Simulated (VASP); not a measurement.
# Ta in VASP: a series of runs, part 2 of 2

VASP 6.6.1.

**4. Single point, PBEsol**

File INCAR:

```
ALGO     = Normal         # electronic algorithm
EDIFF    = 1E-6           # SCF threshold, eV
ENCUT    = 500            # plane-wave cutoff, eV
GGA      = PS             # functional
GGA_COMPAT= False        
ISIF     = 2              # what is computed and relaxed
ISMEAR   = 0              # smearing method
LASPH    = True           # aspherical terms in the spheres
LCHARG   = False          # write CHGCAR
LREAL    = False          # projectors in reciprocal space
LWAVE    = False          # write WAVECAR
NBANDS   = 12             # bands
NELM     = 120            # most SCF steps
PREC     = Accurate       # precision mode
SIGMA    = 0.1            # smearing width, eV
```

File KPOINTS:

```
k-points
0
Gamma
  24 24 24
```

File POSCAR:

```
Ta
1.0
   -1.6404061368      1.6404061368      1.6404061368
    1.6404061368     -1.6404061368      1.6404061368
    1.6404061368      1.6404061368     -1.6404061368
Ta
1
Direct
    0.0000000000      0.0000000000      0.0000000000
```

Potentials or basis: VASP PAW PBE potentials, release 64 (Ta_pv).

Run with:

```console
$ cat potpaw_PBE.64/Ta_pv/POTCAR > POTCAR
$ mpirun -np 1 vasp_std > vasp.out
```

OUTCAR:

```text
EDIFF = 1E-6
   ENCUT = 500
   GGA = PS
   ISIF = 2
   ISMEAR = 0
   LASPH = True
   LREAL = False
   NELM = 120
   PREC = Accurate

 ion  position               nearest neighbor table
   1  0.000  0.000  0.000-

  LATTYP: Found a body centered cubic cell.
 ALAT       =     3.2808122736

  Lattice vectors:

 A1 = (  -1.6404061368,   1.6404061368,   1.6404061368)
 A2 = (   1.6404061368,  -1.6404061368,   1.6404061368)
 A3 = (   1.6404061368,   1.6404061368,  -1.6404061368)

Analysis of symmetry for initial positions (statically):
=====================================================================
 Subroutine PRICEL returns:
 Original cell was already a primitive cell.

 Routine SETGRP: Setting up the symmetry group for a
 body centered cubic supercell.

 Subroutine GETGRP returns: Found 48 space group operations
 (whereof 48 operations were pure point group operations)
 out of a pool of 48 trial point group operations.

The static configuration has the point symmetry O_h .

[... 167 lines left out ...]
  band No.  band energies     occupation
      1     -27.4637      2.00000
      2     -27.4637      2.00000
      3     -27.4637      2.00000
      4      -2.5236      2.00000
      5       6.2016      0.00000
      6       6.2016      0.00000
      7       6.2016      0.00000
      8       9.5432      0.00000
      9       9.5432      0.00000
     10      20.6168      0.00000
     11      20.6168      0.00000
     12      20.6168      0.00000
[... 331 lines left out ...]
 k-point    24 :       0.4583    0.0417    0.0000
  band No.  band energies     occupation
      1     -28.7118      2.00000
      2     -27.8743      2.00000
      3     -27.4815      2.00000
      4       1.0624      2.00000
      5       3.8896      2.00000
      6       7.0157      0.00000
      7       9.4133      0.00000
      8      10.5393      0.00000
      9      13.4904      0.00000
     10      17.4499      0.00000
     11      17.7221      0.00000
     12      20.2322      0.00000

 [... further k-points ...]

------------------------ aborting loop because EDIFF is reached ----------------------------------------

  FORCE on cell =-STRESS in cart. coord.  units (eV):
  Direction    XX          YY          ZZ          XY          YZ          ZX
  --------------------------------------------------------------------------------------
  -------------------------------------------------------------------------------------
  Total        0.0203204      0.0203204      0.0203204     -0.0000000      0.0000000      0.0000000
  in kB        1.8438593      1.8438593      1.8438593     -0.0000000      0.0000000      0.0000000
  external PRESSURE =       1.8438593 kB  Pullay stress =       0.0000000 kB

 VOLUME and BASIS-vectors are now :
 -----------------------------------------------------------------------------
  energy-cutoff  :      500.00
  volume of cell :       17.66
      direct lattice vectors                 reciprocal lattice vectors
    -1.640406137  1.640406137  1.640406137     0.000000000  0.304802566  0.304802566
     1.640406137 -1.640406137  1.640406137     0.304802566  0.000000000  0.304802566
     1.640406137  1.640406137 -1.640406137     0.304802566  0.304802566  0.000000000

 POSITION                                       TOTAL-FORCE (eV/Angst)
 -----------------------------------------------------------------------------------
      0.00000      0.00000      0.00000        -0.000000     -0.000000      0.000000
 -----------------------------------------------------------------------------------
    total drift:                               -0.000000      0.000000      0.000000

  FREE ENERGIE OF THE ION-ELECTRON SYSTEM (eV)
  ---------------------------------------------------
  free  energy   TOTEN  =       -12.5544921964 eV

  energy  without entropy=      -12.5484091045  energy(sigma->0) =      -12.55145065
```

OSZICAR:

```text
N       E                     dE             d eps       ncg     rms          rms(c)
DAV:   1     0.595007142695E+02    0.59501E+02   -0.59798E+03  9920   0.852E+02
DAV:   2    -0.120367831875E+02   -0.71537E+02   -0.69657E+02 11088   0.242E+02
DAV:   3    -0.130485768496E+02   -0.10118E+01   -0.99659E+00 11784   0.271E+01
DAV:   4    -0.130511721370E+02   -0.25953E-02   -0.25951E-02 11040   0.151E+00
DAV:   5    -0.130511803489E+02   -0.82118E-05   -0.82119E-05 11820   0.808E-02    0.143E+01
DAV:   6    -0.126717580382E+02    0.37942E+00   -0.29736E-01 11712   0.577E+00    0.698E+00
DAV:   7    -0.125560133742E+02    0.11574E+00   -0.26394E-01 11604   0.502E+00    0.369E-01
DAV:   8    -0.125545346569E+02    0.14787E-02   -0.79344E-03 10564   0.761E-01    0.128E-01
DAV:   9    -0.125544953967E+02    0.39260E-04   -0.12287E-04 11592   0.119E-01    0.238E-02
DAV:  10    -0.125544923190E+02    0.30778E-05   -0.28491E-06 10920   0.183E-02    0.301E-03
DAV:  11    -0.125544921964E+02    0.12259E-06   -0.88838E-08  5832   0.327E-03
   1 F= -.12554492E+02 E0= -.12551451E+02  d E =-.608309E-02
```

stdout:

```text
POSCAR found type information on POSCAR Ta
 POSCAR found :  1 types and       1 ions
 scaLAPACK will be used
 -----------------------------------------------------------------------------
|                                                                             |
|                                                                             |
|     You enforced a specific xc type in the INCAR file but a different       |
|     I HOPE YOU KNOW WHAT YOU ARE DOING!                                     |
|                                                                             |
 -----------------------------------------------------------------------------

 LDA part: xc-table for (Slater+PW92), standard interpolation
 POSCAR, INCAR and KPOINTS ok, starting setup
 FFT: planning ... GRIDC
 FFT: planning ... GRID_SOFT
 FFT: planning ... GRID
 WAVECAR not read
 entering main loop
```

It took 30 s on 1 thread of Intel Xeon 8481C, shared host; peak memory 0.21 GiB.

Results:

| Item | Value |
| --- | --- |
| Free energy | -12.5545 eV |
| Pressure | 0.2 GPa |
| Band gap on the k mesh | zero (an odd number of electrons rules out a gap without spin polarisation) |

Caveat: the PAW data sets were made with another functional, which shifts forces and pressure a little; spin-orbit coupling is left out, which moves the levels of the heavy elements.

**5. Single point, PBEsol**

File INCAR:

```
SYSTEM = Ta
ALGO = Normal
EDIFF = 1E-6
ENCUT = 500
GGA = PS
GGA_COMPAT = .False.
ISIF = 2
ISMEAR = 0
LASPH = .True.
LCHARG = .False.
LREAL = .False.
LWAVE = .False.
NBANDS = 12
NELM = 120
PREC = Accurate
SIGMA = 0.1
```

File KPOINTS:

```
k-points
0
Gamma
  9 9 9
  0 0 0
```

File POSCAR:

```
Ta
1.0
    2.3063957474      1.3315982056      0.9571060124
   -2.3063957474      1.3315982056      0.9571060124
    0.0000000000     -2.6631964112      0.9571060125
Ta
1
Direct
    0.5000000000      0.5000000000      0.5000000000
```

Run with:

```console
$ cat potpaw_PBE.64/Ta_pv/POTCAR > POTCAR
$ mpirun -np 1 vasp_std > vasp.out
```

It took 8.9 s on 1 thread of Intel Xeon 8481C, shared host; peak memory 0.15 GiB.

It converged, with:

```
Free energy            : -12.5368 eV
Pressure               : 0.2 GPa
Band gap on the k mesh : zero (an odd number of electrons rules out a gap without spin polarisation)
```

Stress tensor (GPa, compression positive):
```
0.23 0.00 0.00
0.00 0.23 0.00
0.00 0.00 0.13
```

Levels at points of the mesh, in eV from the Fermi level:
```tsv
k point	band 4	band 5	band 6	band 7	band 8	band 9
(0.00, 0.00, 0.00)	-8.08	0.56	0.56	0.84	4.01	4.01
```

Caveat: the PAW data sets were made with another functional, which shifts forces and pressure a little; spin-orbit coupling is left out, which moves the levels of the heavy elements.

**6. The runs side by side**

| task | cell | k mesh | gap on the mesh (eV) | pressure (GPa) |
| --- | --- | --- | --- | --- |
| single point | a = 4.586, b = 4.586, c = 2.908 Å, angles 90.0, 90.0, 120.0°, 3 atoms, atomic positions A | 6 × 6 × 4 | none | 0.3 |
| relaxation of cell and atoms | relaxed from a = 2.840 Å, angles 109.5°, 1 atom, atomic positions B | 24 × 24 × 24 | none | 0.0 |
| single point | a = 2.841 Å, angles 109.5°, 1 atom, atomic positions B | 24 × 24 × 24 | none | 0.2 |
| single point | a = 2.830 Å, angles 109.2°, 1 atom, atomic positions B | 9 × 9 × 9 | none | 0.2 |

Alike in all rows: level PBEsol; potentials or basis VASP PAW PBE potentials, release 64 (Ta_pv); no spin polarisation; cutoff (eV) 500; smearing gaussian 0.1 eV.

Caveats: some runs use coarse meshes; the PAW data sets were made with another functional, which shifts forces and pressure a little; spin-orbit coupling is left out, which moves the levels of the heavy elements.

Absolute energies hang on the potentials; compare differences alone.
